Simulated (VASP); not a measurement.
# YCo2Ge2 (I4/mmm) in VASP: single point with LDA

Aim: the single point of YCo2Ge2 with LDA.

Program: VASP 6.6.1. These are calculated values, not measurements. Logs are shortened: lines on timing, memory, paths and dates and some standing lists are left out, and cuts for length are marked.

**1. The cell of the first run**

Symmetry: I4/mmm, No. 139, tetragonal system. Conventional cell: a = 3.865 Å, b = 3.865 Å, c = 9.923 Å, α = 90.00°, β = 90.00°, γ = 90.00°. Within 4.0 Å of Y (site symmetry 4/mmm) lie 10 Ge at 3.01 to 3.69 Å and 8 Co at 3.14 Å and 4 Y at 3.86 Å. Co (site symmetry -4m2) has 4 Ge at 2.28 Å and 4 Co at 2.73 Å within 3.0 Å. Ge (site symmetry 4mm) has 4 Co at 2.28 Å and 1 Ge at 2.54 Å and 4 Y at 3.01 Å within 3.1 Å.

**2. Single point, LDA**

INCAR reads:

```
ALGO = Normal
EDIFF = 1E-6
ENCUT = 600
GGA = CA
GGA_COMPAT = False
ISIF = 2
ISMEAR = 0
LASPH = True
LCHARG = False
LREAL = False
LWAVE = False
NBANDS = 36
NELM = 120
PREC = Accurate
SIGMA = 0.1
```

KPOINTS reads:

```
k-points
0
Gamma
  12 12 12
```

POSCAR reads:

```
YCo2Ge2
1.0
   -1.9324346289      1.9324346289      4.9617237755
    1.9324346289     -1.9324346289      4.9617237755
    1.9324346289      1.9324346289     -4.9617237755
Y Co Ge
1 2 2
Direct
    0.0000000000      0.0000000000      0.0000000000
    0.7500000000      0.2500000000      0.5000000000
    0.2500000000      0.7500000000      0.5000000000
    0.6279143217      0.6279143217      0.0000000000
    0.3720856783      0.3720856783      0.0000000000
```

Potentials or basis: VASP PAW LDA potentials, release 64 (Y_sv, Co, Ge_d).

Started as:

```sh
> cat potpaw_LDA.64/Y_sv/POTCAR potpaw_LDA.64/Co/POTCAR potpaw_LDA.64/Ge_d/POTCAR > POTCAR
> mpirun -np 1 vasp_std > vasp.out
```

OUTCAR:

```text
EDIFF = 1E-6
   ENCUT = 600
   GGA = CA
   ISIF = 2
   ISMEAR = 0
   LASPH = True
   LREAL = False
   NELM = 120
   PREC = Accurate

 ion  position               nearest neighbor table
   1  0.000  0.000  0.000-   4 3.01   5 3.01   4 3.01   5 3.01   4 3.01   5 3.01   5 3.01   4 3.01
                             2 3.14   2 3.14   3 3.14   3 3.14   2 3.14   3 3.14   2 3.14   3 3.14
   2  0.750  0.250  0.500-   4 2.28   5 2.28   5 2.28   4 2.28   3 2.73   3 2.73   3 2.73   3 2.73
                             1 3.14   1 3.14   1 3.14   1 3.14
   3  0.250  0.750  0.500-   4 2.28   5 2.28   5 2.28   4 2.28   2 2.73   2 2.73   2 2.73   2 2.73
                             1 3.14   1 3.14   1 3.14   1 3.14
   4  0.628  0.628  0.000-   2 2.28   3 2.28   3 2.28   2 2.28   5 2.54   1 3.01   1 3.01   1 3.01
                             1 3.01
   5  0.372  0.372  0.000-   2 2.28   3 2.28   3 2.28   2 2.28   4 2.54   1 3.01   1 3.01   1 3.01
                             1 3.01

  LATTYP: Found a body centered tetragonal cell.
 ALAT       =     3.8648692578
 C/A-ratio  =     2.5676023920

  Lattice vectors:

 A1 = (  -1.9324346289,   1.9324346289,   4.9617237755)
 A2 = (   1.9324346289,  -1.9324346289,   4.9617237755)
 A3 = (   1.9324346289,   1.9324346289,  -4.9617237755)

Analysis of symmetry for initial positions (statically):
=====================================================================
 Subroutine PRICEL returns:
 Original cell was already a primitive cell.

 Routine SETGRP: Setting up the symmetry group for a
 body centered tetragonal supercell.

 Subroutine GETGRP returns: Found 16 space group operations
 (whereof 16 operations were pure point group operations)
 out of a pool of 16 trial point group operations.

The static configuration has the point symmetry D_4h.

Analysis of symmetry for dynamics (positions and initial velocities):
=====================================================================
 Subroutine PRICEL returns:
 Original cell was already a primitive cell.

 Routine SETGRP: Setting up the symmetry group for a
 body centered tetragonal supercell.

 Subroutine GETGRP returns: Found 16 space group operations
 (whereof 16 operations were pure point group operations)
 out of a pool of 16 trial point group operations.

The dynamic configuration has the point symmetry D_4h.

 Subroutine INISYM returns: Found 16 space group operations
 (whereof 16 operations are pure point group operations),
 and found     1 'primitive' translations

----------------------------------------------------------------------------------------

                                     Primitive cell

  volume of cell :      74.1143

  direct lattice vectors                    reciprocal lattice vectors
    -1.932434629  1.932434629  4.961723776     0.000000000  0.258740965  0.100771430
     1.932434629 -1.932434629  4.961723776     0.258740965  0.000000000  0.100771430
     1.932434629  1.932434629 -4.961723776     0.258740965  0.258740965  0.000000000

  length of vectors
     5.664566181  5.664566181  5.664566181     0.277672051  0.277672051  0.365914981

  position of ions in fractional coordinates (direct lattice)
     0.000000000  0.000000000  0.000000000
     0.750000000  0.250000000  0.500000000
     0.250000000  0.750000000  0.500000000
     0.627914322  0.627914322  0.000000000
     0.372085678  0.372085678  0.000000000

  ion indices of the primitive-cell ions
   primitive index   ion index
                 1           1
                 2           2
                 3           3
                 4           4
                 5           5

----------------------------------------------------------------------------------------

 KPOINTS: k-points

Automatic generation of k-mesh.
 Grid dimensions read from file:
 generate k-points for:   12   12   12

 Generating k-lattice:

  Cartesian coordinates                     Fractional coordinates (reciprocal lattice)
     0.000000000  0.021561747  0.008397619     0.083333333  0.000000000 -0.000000000
     0.021561747  0.000000000  0.008397619     0.000000000  0.083333333 -0.000000000
     0.021561747  0.021561747  0.000000000     0.000000000  0.000000000  0.083333333

  Length of vectors
     0.023139338  0.023139338  0.030492915

  Shift w.r.t. Gamma in fractional coordinates (k-lattice)
     0.000000000  0.000000000  0.000000000

 Subroutine IBZKPT returns following result:
 ===========================================

 Found    163 irreducible k-points:

 Following reciprocal coordinates:
            Coordinates               Weight
  0.000000  0.000000  0.000000      1.000000
  0.083333 -0.000000  0.000000      8.000000
  0.166667 -0.000000  0.000000      8.000000
  0.250000 -0.000000  0.000000      8.000000
  0.333333 -0.000000  0.000000      8.000000
  0.416667  0.000000 -0.000000      8.000000
[... 16 lines left out ...]
  0.500000  0.166667 -0.000000     16.000000
 -0.416667  0.166667  0.000000     16.000000
 [... further k-points ...]
   k-points           NKPTS =    163   k-points in BZ     NKDIM =    163   number of bands    NBANDS=     36
   number of dos      NEDOS =    301   number of ions     NIONS =      5
   total plane-waves  NPLWV = 110592
   dimension x,y,z NGX =    48 NGY =   48 NGZ =   48
   dimension x,y,z NGXF=    96 NGYF=   96 NGZF=   96
   ions per type =               1   2   2
   NGX,Y,Z   is equivalent  to a cutoff of  14.09, 14.09, 14.09 a.u.
   NGXF,Y,Z  is equivalent  to a cutoff of  28.17, 28.17, 28.17 a.u.
 SYSTEM =  unknown system
   PREC   = accura    normal or accurate (medium, high low for compatibility)
   ISTART =      0    job   : 0-new  1-cont  2-samecut
   ICHARG =      2    charge: 1-file 2-atom 10-const
   ISPIN  =      1    spin polarized calculation?
   LNONCOLLINEAR =      F non collinear calculations
   LSORBIT =      F    spin-orbit coupling
   LASPH  =      T    aspherical Exc in radial PAW
   ENCUT  =  600.0 eV  44.10 Ry    6.64 a.u.  11.31 11.31 11.31*2*pi/ulx,y,z
   NELM   =    120;   NELMIN=  2; NELMDL= -5     # of ELM steps
   EDIFF  = 0.1E-05   stopping-criterion for ELM
   LREAL  =      F    real-space projection
   EDIFFG = 0.1E-04   stopping-criterion for IOM
   NSW    =      0    number of steps for IOM
   IBRION =     -1    ionic relax: 0-MD 1-quasi-New 2-CG
   NFREE  =      0    steps in history (QN), initial steepest desc. (CG)
   ISIF   =      2    stress and relaxation
   ISYM   =      2    0-nonsym 1-usesym 2-fastsym
   POTIM  = 0.5000    time-step for ionic-motion
   TEBEG  =    0.0;   TEEND  =   0.0 temperature during run
   PSTRESS=    0.0 pullay stress
   NELECT =      57.0000    total number of electrons
   NUPDOWN=      -1.0000    fix difference up-down
   EMIN   =  10.00;   EMAX   =-10.00  energy-range for DOS
   EFERMI =   0.00;   METHOD = LEGACY
   ISMEAR =     0;   SIGMA  =   0.10  broadening in eV -4-tet -1-fermi 0-gaus
   EFERMI_NEDOS =   21; number of points for ismear=-14 and -15
   IALGO  =     38    algorithm
   IMIX   =      4    mixing-type and parameters
     AMIX     =   0.40;   BMIX     =  1.00
     AMIX_MAG =   1.60;   BMIX_MAG =  1.00
  volume/ion in A,a.u.               =      14.82       100.03
  Fermi-wavevector in a.u.,A,eV,Ry     =   1.499912  2.834422 30.609508  2.249735
  Thomas-Fermi vector in A             =   2.611480
   LORBIT       =      0    0 simple, 1 ext, 2 COOP (PROOUT), +10 PAW based schemes
   GGA     = CA    functional components
   LHFCALC =     F    Hartree Fock is set to
   AEXX    =    0.0000 exact exchange contribution
   IVDW    =     0    specifies the selected vdW correction
   LEPSILON=     F    determine dielectric tensor
   LRPA    =     F    only Hartree local field effects (RPA)
 non-spin polarized calculation
 Gauss-broadening in eV      SIGMA  =   0.10
  energy-cutoff  :      600.00
  volume of cell :       74.11
 maximum number of plane-waves:      2494
 NGX is ok and might be reduce to    48
   NGX = 23   NGY = 23   NGZ = 23

 number of electron      56.9999997 magnetization

 Free energy of the ion-electron system (eV)
  ---------------------------------------------------
  ext. energy  EPLUGINS =         0.00000000
  ---------------------------------------------------
  free energy    TOTEN  =       -37.27890543 eV

  energy without entropy =      -37.26521521  energy(sigma->0) =      -37.27206032

 E-fermi :   7.9335     XC(G=0): -12.5344

 val. band max:        7.9259951458   @ k =   0.0833   0.0833   0.0000
 cond. band min:       7.9345046060   @ k =  -0.3333  -0.4167   0.3333
 fundamental gap:      0.0085094601
 Fermi energy:         7.9334542810

 k-point     1 :       0.0000    0.0000    0.0000
  band No.  band energies     occupation
      1     -34.1228      2.00000
      2     -16.4614      2.00000
      3     -16.4119      2.00000
      4     -16.4119      2.00000
      5     -16.3396      2.00000
      6     -16.3396      2.00000
[... 28 lines left out ...]
     35      12.7327      0.00000
     36      13.1044      0.00000

 k-point     2 :       0.0833   -0.0000    0.0000
  band No.  band energies     occupation
      1     -34.1221      2.00000
      2     -16.4615      2.00000
      3     -16.4121      2.00000
      4     -16.4118      2.00000
      5     -16.3399      2.00000
      6     -16.3393      2.00000
[... 28 lines left out ...]
     35      12.8733      0.00000
     36      13.3229      0.00000

 k-point     3 :       0.1667   -0.0000    0.0000
  band No.  band energies     occupation
      1     -34.1202      2.00000
      2     -16.4616      2.00000
      3     -16.4128      2.00000
      4     -16.4117      2.00000
      5     -16.3406      2.00000
      6     -16.3388      2.00000
[... 28 lines left out ...]
     35      12.6121      0.00000
     36      13.4093      0.00000
[... 742 lines left out ...]
 k-point    23 :       0.5000    0.1667   -0.0000
  band No.  band energies     occupation
      1     -34.1099      2.00000
      2     -16.4617      2.00000
      3     -16.4188      2.00000
      4     -16.4139      2.00000
      5     -16.3427      2.00000
      6     -16.3380      2.00000
[... 28 lines left out ...]
     35      12.4119      0.00000
     36      12.8322      0.00000

 k-point    24 :      -0.4167    0.1667    0.0000
  band No.  band energies     occupation
      1     -34.1106      2.00000
      2     -16.4614      2.00000
      3     -16.4176      2.00000
      4     -16.4137      2.00000
      5     -16.3432      2.00000
      6     -16.3378      2.00000
[... 28 lines left out ...]
     35      12.6719      0.00000
     36      12.8006      0.00000

 [... further k-points ...]

------------------------ aborting loop because EDIFF is reached ----------------------------------------

  FORCE on cell =-STRESS in cart. coord.  units (eV):
  Direction    XX          YY          ZZ          XY          YZ          ZX
  --------------------------------------------------------------------------------------
  -------------------------------------------------------------------------------------
  Total        0.1565290      0.1565290      0.1067248      0.0000000      0.0000000      0.0000000
  in kB        3.3837881      3.3837881      2.3071381      0.0000000      0.0000000      0.0000000
  external PRESSURE =       3.0249048 kB  Pullay stress =       0.0000000 kB

 VOLUME and BASIS-vectors are now :
 -----------------------------------------------------------------------------
  energy-cutoff  :      600.00
  volume of cell :       74.11
      direct lattice vectors                 reciprocal lattice vectors
    -1.932434629  1.932434629  4.961723776     0.000000000  0.258740965  0.100771430
     1.932434629 -1.932434629  4.961723776     0.258740965  0.000000000  0.100771430
     1.932434629  1.932434629 -4.961723776     0.258740965  0.258740965  0.000000000

 POSITION                                       TOTAL-FORCE (eV/Angst)
 -----------------------------------------------------------------------------------
      0.00000      0.00000      0.00000         0.000000      0.000000      0.000000
      0.00000      1.93243      2.48086         0.000000      0.000000     -0.000000
      1.93243      0.00000      2.48086         0.000000      0.000000      0.000000
      0.00000      0.00000      6.23107        -0.000000     -0.000000     -0.016447
      0.00000      0.00000      3.69237         0.000000      0.000000      0.016447
 -----------------------------------------------------------------------------------
    total drift:                               -0.000000     -0.000000     -0.000000

  FREE ENERGIE OF THE ION-ELECTRON SYSTEM (eV)
  ---------------------------------------------------
  free  energy   TOTEN  =       -37.2789054251 eV

  energy  without entropy=      -37.2652152068  energy(sigma->0) =      -37.27206032
```

Wall time 31 min (1 thread of Intel Xeon 8259CL, shared host); peak memory 0.69 GiB.

Results:

```yaml
Free_energy: -37.2789 eV
Pressure: 0.3 GPa
Largest_force: 0.016 eV/Å
Band_gap_on_the_k_mesh: zero (an odd number of electrons rules out a gap without spin polarisation)
```

Forces on the atoms (eV/Å):
```
Y    0.000  0.000  0.000
Co   0.000  0.000  0.000
Co   0.000  0.000  0.000
Ge   0.000  0.000 -0.016
Ge   0.000  0.000  0.016
```

Stress tensor (GPa, compression positive):
```
0.34 0.00 0.00
0.00 0.34 0.00
0.00 0.00 0.23
```

Caveat: the run has no spin polarisation. Spin polarisation is off, so any magnetic state and its effect on volume and gap are missing.
